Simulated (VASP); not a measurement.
# S (Fm-3m) in VASP: single point with PBE

Aim: the single point of S with PBE.

All numbers are computed with VASP 6.6.1; they aren't measurements. Logs are shortened: lines on timing, memory, paths and dates and some standing lists are left out, and cuts for length are marked.

## (1) The cell of the first run

The structure is cubic, space group Fm-3m (No. 225). Conventional cell: a = 3.379 Å, b = 3.379 Å, c = 3.379 Å, α = 90.00°, β = 90.00°, γ = 90.00°. S (site symmetry m-3m) has 12 S at 2.39 Å within 3.2 Å.

This isn't the form of S at room conditions, which is orthorhombic, of S8 rings.

## (2) Single point, PBE (9.64 Å³/atom)

INCAR reads:

```
PREC     = Accurate       # precision mode
ENCUT    = 500            # plane-wave cutoff, eV
EDIFF    = 1E-6           # SCF threshold, eV
ISMEAR   = -1             # smearing method
SIGMA    = 0.08           # smearing width, eV
LREAL    = F              # projectors in reciprocal space
LASPH    = T              # aspherical terms in the spheres
NELM     = 120            # most SCF steps
ALGO     = Normal         # electronic algorithm
ISIF     = 2              # what is computed and relaxed
LWAVE    = F              # write WAVECAR
LCHARG   = F              # write CHGCAR
GGA      = PE             # functional
NBANDS   = 9              # bands
GGA_COMPAT= F
```

KPOINTS reads:

```
Automatic mesh
0
Gamma
  19 19 19
```

POSCAR reads:

```
S
1.0
    0.0000000000      1.6894196874      1.6894196874
    1.6894196874      0.0000000000      1.6894196874
    1.6894196874      1.6894196874      0.0000000000
S
1
Direct
    0.0000000000      0.0000000000      0.0000000000
```

Potentials or basis: VASP PAW PBE potentials, release 64 (S).

Run with:

```sh
$ cat potpaw_PBE.64/S/POTCAR > POTCAR
$ mpirun -np 1 vasp_std > vasp.out
```

OUTCAR:

```text
PREC = Accurate
   ENCUT = 500
   EDIFF = 1E-6
   ISMEAR = -1
   LREAL = F
   LASPH = T
   NELM = 120
   ISIF = 2
   GGA = PE

 ion  position               nearest neighbor table
   1  0.000  0.000  0.000-

  LATTYP: Found a face centered cubic cell.
 ALAT       =     3.3788393748

  Lattice vectors:

 A1 = (   0.0000000000,   1.6894196874,   1.6894196874)
 A2 = (   1.6894196874,   0.0000000000,   1.6894196874)
 A3 = (   1.6894196874,   1.6894196874,   0.0000000000)

Analysis of symmetry for initial positions (statically):
=====================================================================
 Subroutine PRICEL returns:
 Original cell was already a primitive cell.

 Routine SETGRP: Setting up the symmetry group for a
 face centered cubic supercell.

 Subroutine GETGRP returns: Found 48 space group operations
 (whereof 48 operations were pure point group operations)
 out of a pool of 48 trial point group operations.

The static configuration has the point symmetry O_h .

Analysis of symmetry for dynamics (positions and initial velocities):
=====================================================================
 Subroutine PRICEL returns:
 Original cell was already a primitive cell.

 Routine SETGRP: Setting up the symmetry group for a
 face centered cubic supercell.

 Subroutine GETGRP returns: Found 48 space group operations
 (whereof 48 operations were pure point group operations)
 out of a pool of 48 trial point group operations.

The dynamic configuration has the point symmetry O_h .

 Subroutine INISYM returns: Found 48 space group operations
 (whereof 48 operations are pure point group operations),
 and found     1 'primitive' translations

----------------------------------------------------------------------------------------

                                     Primitive cell

  volume of cell :       9.6437

  direct lattice vectors                    reciprocal lattice vectors
     0.000000000  1.689419687  1.689419687    -0.295959615  0.295959615  0.295959615
     1.689419687  0.000000000  1.689419687     0.295959615 -0.295959615  0.295959615
     1.689419687  1.689419687  0.000000000     0.295959615  0.295959615 -0.295959615

  length of vectors
     2.389200234  2.389200234  2.389200234     0.512617090  0.512617090  0.512617090

  position of ions in fractional coordinates (direct lattice)
     0.000000000  0.000000000  0.000000000

  ion indices of the primitive-cell ions
   primitive index   ion index
                 1           1

----------------------------------------------------------------------------------------

 KPOINTS: Automatic mesh

Automatic generation of k-mesh.
 Grid dimensions read from file:
 generate k-points for:   19   19   19

 Generating k-lattice:

  Cartesian coordinates                     Fractional coordinates (reciprocal lattice)
    -0.015576822  0.015576822  0.015576822     0.052631579  0.000000000  0.000000000
     0.015576822 -0.015576822  0.015576822     0.000000000  0.052631579  0.000000000
     0.015576822  0.015576822 -0.015576822     0.000000000  0.000000000  0.052631579

  Length of vectors
     0.026979847  0.026979847  0.026979847

  Shift w.r.t. Gamma in fractional coordinates (k-lattice)
     0.000000000  0.000000000  0.000000000

 Subroutine IBZKPT returns following result:
 ===========================================

 Found    220 irreducible k-points:

 Following reciprocal coordinates:
            Coordinates               Weight
  0.000000  0.000000  0.000000      1.000000
  0.052632  0.000000  0.000000      8.000000
  0.105263  0.000000  0.000000      8.000000
  0.157895  0.000000  0.000000      8.000000
  0.210526  0.000000  0.000000      8.000000
  0.263158  0.000000  0.000000      8.000000
[... 16 lines left out ...]
 -0.315789  0.052632  0.000000     24.000000
 -0.263158  0.052632  0.000000     24.000000
 [... further k-points ...]
   k-points           NKPTS =    220   k-points in BZ     NKDIM =    220   number of bands    NBANDS=      9
   number of dos      NEDOS =    301   number of ions     NIONS =      1
   total plane-waves  NPLWV =   5832
   dimension x,y,z NGX =    18 NGY =   18 NGZ =   18
   dimension x,y,z NGXF=    36 NGYF=   36 NGZF=   36
   ions per type =               1
   NGX,Y,Z   is equivalent  to a cutoff of  12.52, 12.52, 12.52 a.u.
   NGXF,Y,Z  is equivalent  to a cutoff of  25.05, 25.05, 25.05 a.u.
 SYSTEM =  unknown system
   PREC   = accura    normal or accurate (medium, high low for compatibility)
   ISTART =      0    job   : 0-new  1-cont  2-samecut
   ICHARG =      2    charge: 1-file 2-atom 10-const
   ISPIN  =      1    spin polarized calculation?
   LNONCOLLINEAR =      F non collinear calculations
   LSORBIT =      F    spin-orbit coupling
   LASPH  =      T    aspherical Exc in radial PAW
   ENCUT  =  500.0 eV  36.75 Ry    6.06 a.u.   4.36  4.36  4.36*2*pi/ulx,y,z
   NELM   =    120;   NELMIN=  2; NELMDL= -5     # of ELM steps
   EDIFF  = 0.1E-05   stopping-criterion for ELM
   LREAL  =      F    real-space projection
   EDIFFG = 0.1E-04   stopping-criterion for IOM
   NSW    =      0    number of steps for IOM
   IBRION =     -1    ionic relax: 0-MD 1-quasi-New 2-CG
   NFREE  =      0    steps in history (QN), initial steepest desc. (CG)
   ISIF   =      2    stress and relaxation
   ISYM   =      2    0-nonsym 1-usesym 2-fastsym
   POTIM  = 0.5000    time-step for ionic-motion
   TEBEG  =    0.0;   TEEND  =   0.0 temperature during run
   PSTRESS=    0.0 pullay stress
   NELECT =       6.0000    total number of electrons
   NUPDOWN=      -1.0000    fix difference up-down
   EMIN   =  10.00;   EMAX   =-10.00  energy-range for DOS
   EFERMI =   0.00;   METHOD = LEGACY
   ISMEAR =    -1;   SIGMA  =   0.08  broadening in eV -4-tet -1-fermi 0-gaus
   EFERMI_NEDOS =   21; number of points for ismear=-14 and -15
   IALGO  =     38    algorithm
   IMIX   =      4    mixing-type and parameters
     AMIX     =   0.40;   BMIX     =  1.00
     AMIX_MAG =   1.60;   BMIX_MAG =  1.00
  volume/ion in A,a.u.               =       9.64        65.08
  Fermi-wavevector in a.u.,A,eV,Ry     =   1.397583  2.641049 26.575431  1.953239
  Thomas-Fermi vector in A             =   2.520825
   LORBIT       =      0    0 simple, 1 ext, 2 COOP (PROOUT), +10 PAW based schemes
   GGA     = PE    functional components
   LHFCALC =     F    Hartree Fock is set to
   AEXX    =    0.0000 exact exchange contribution
   IVDW    =     0    specifies the selected vdW correction
   LEPSILON=     F    determine dielectric tensor
   LRPA    =     F    only Hartree local field effects (RPA)
 non-spin polarized calculation
  energy-cutoff  :      500.00
  volume of cell :        9.64
 maximum number of plane-waves:       262
 NGX is ok and might be reduce to    18

 number of electron       6.0000001 magnetization

 Free energy of the ion-electron system (eV)
  ---------------------------------------------------
  ext. energy  EPLUGINS =         0.00000000
  ---------------------------------------------------
  free energy    TOTEN  =        -1.46675358 eV

  energy without entropy =       -1.45547355  energy(sigma->0) =       -1.46111356

 E-fermi :  16.3645     XC(G=0): -13.6490

 val. band max:       16.3556155963   @ k =   0.4737   0.2632   0.0526
 cond. band min:      16.4200684002   @ k =  -0.3684   0.3684   0.0000
 fundamental gap:      0.0644528040
 Fermi energy:        16.3644847508

 k-point     1 :       0.0000    0.0000    0.0000
  band No.  band energies     occupation
      1      -6.8617      2.00000
      2      23.2249      0.00000
      3      23.2249      0.00000
      4      23.2249      0.00000
      5      28.5203      0.00000
      6      28.5203      0.00000
      7      28.5203      0.00000
      8      36.7467      0.00000
      9      36.7527      0.00000

 k-point     2 :       0.0526    0.0000    0.0000
  band No.  band energies     occupation
      1      -6.7600      2.00000
      2      22.3006      0.00000
      3      23.0479      0.00000
      4      23.0479      0.00000
      5      28.7094      0.00000
      6      28.8049      0.00000
      7      28.8049      0.00000
      8      36.3594      0.00000
      9      36.3594      0.00000

 k-point     3 :       0.1053    0.0000    0.0000
  band No.  band energies     occupation
      1      -6.4556      2.00000
      2      20.1967      0.00000
      3      22.6225      0.00000
      4      22.6225      0.00000
      5      28.9020      0.00000
      6      29.4952      0.00000
      7      29.4952      0.00000
      8      35.5133      0.00000
      9      35.5133      0.00000

 k-point     4 :       0.1579    0.0000    0.0000
  band No.  band energies     occupation
      1      -5.9493      2.00000
      2      17.6706      0.00000
      3      22.1210      0.00000
      4      22.1210      0.00000
      5      28.8986      0.00000
      6      30.1667      0.00000
      7      30.1667      0.00000
      8      34.8560      0.00000
      9      34.8560      0.00000
[... 205 lines left out ...]
 k-point    22 :      -0.3684    0.0526    0.0000
  band No.  band energies     occupation
      1      -1.4325      2.00000
      2       7.0008      2.00000
      3      19.5102      0.00000
      4      20.9369      0.00000
      5      27.8772      0.00000
      6      27.9924      0.00000
      7      28.9863      0.00000
      8      36.6803      0.00000
      9      39.5457      0.00000

 k-point    23 :      -0.3158    0.0526    0.0000
  band No.  band energies     occupation
      1      -2.7558      2.00000
      2       9.2674      2.00000
      3      19.5629      0.00000
      4      21.3245      0.00000
      5      28.3287      0.00000
      6      28.7942      0.00000
      7      29.0026      0.00000
      8      37.3002      0.00000
      9      37.4614      0.00000

 k-point    24 :      -0.2632    0.0526    0.0000
  band No.  band energies     occupation
      1      -3.9088      2.00000
      2      11.6978      2.00000
      3      19.7463      0.00000
      4      21.7522      0.00000
      5      28.9661      0.00000
      6      29.0431      0.00000
      7      29.7069      0.00000
      8      35.5587      0.00000
      9      37.2140      0.00000

 [... further k-points ...]

------------------------ aborting loop because EDIFF is reached ----------------------------------------

  FORCE on cell =-STRESS in cart. coord.  units (eV):
  Direction    XX          YY          ZZ          XY          YZ          ZX
  --------------------------------------------------------------------------------------
  -------------------------------------------------------------------------------------
  Total        6.3887621      6.3887621      6.3887621     -0.0000000     -0.0000000     -0.0000000
  in kB     1061.4136143   1061.4136143   1061.4136143     -0.0000000     -0.0000000     -0.0000000
  external PRESSURE =    1061.4136143 kB  Pullay stress =       0.0000000 kB

 VOLUME and BASIS-vectors are now :
 -----------------------------------------------------------------------------
  energy-cutoff  :      500.00
  volume of cell :        9.64
      direct lattice vectors                 reciprocal lattice vectors
     0.000000000  1.689419687  1.689419687    -0.295959615  0.295959615  0.295959615
     1.689419687  0.000000000  1.689419687     0.295959615 -0.295959615  0.295959615
     1.689419687  1.689419687  0.000000000     0.295959615  0.295959615 -0.295959615

 POSITION                                       TOTAL-FORCE (eV/Angst)
 -----------------------------------------------------------------------------------
      0.00000      0.00000      0.00000        -0.000000     -0.000000      0.000000
 -----------------------------------------------------------------------------------
    total drift:                                0.000000     -0.000000     -0.000000

  FREE ENERGIE OF THE ION-ELECTRON SYSTEM (eV)
  ---------------------------------------------------
  free  energy   TOTEN  =        -1.4667535793 eV

  energy  without entropy=       -1.4554735457  energy(sigma->0) =       -1.46111356
```

Run time: 12 s. Hardware: 1 thread of AMD EPYC 7R13, shared host; peak memory 0.12 GiB.

What came out:

| Property | Result |
| --- | --- |
| Free energy | -1.4668 eV |
| Pressure | 106.1 GPa |
| Band gap on the k mesh | zero (bands 3 and 4 overlap by 12.22 eV) |

Levels at points of the mesh, in eV from the Fermi level:
```tsv
k point	band 1	band 2	band 3	band 4	band 5	band 6	band 7	band 8
(0.00, 0.00, 0.00)	-23.23	6.86	6.86	6.86	12.16	12.16	12.16	20.38
```

Caveat: the cell stands under pressure.

The gap in the log of VASP goes by the Fermi energy; the results here count the filled bands.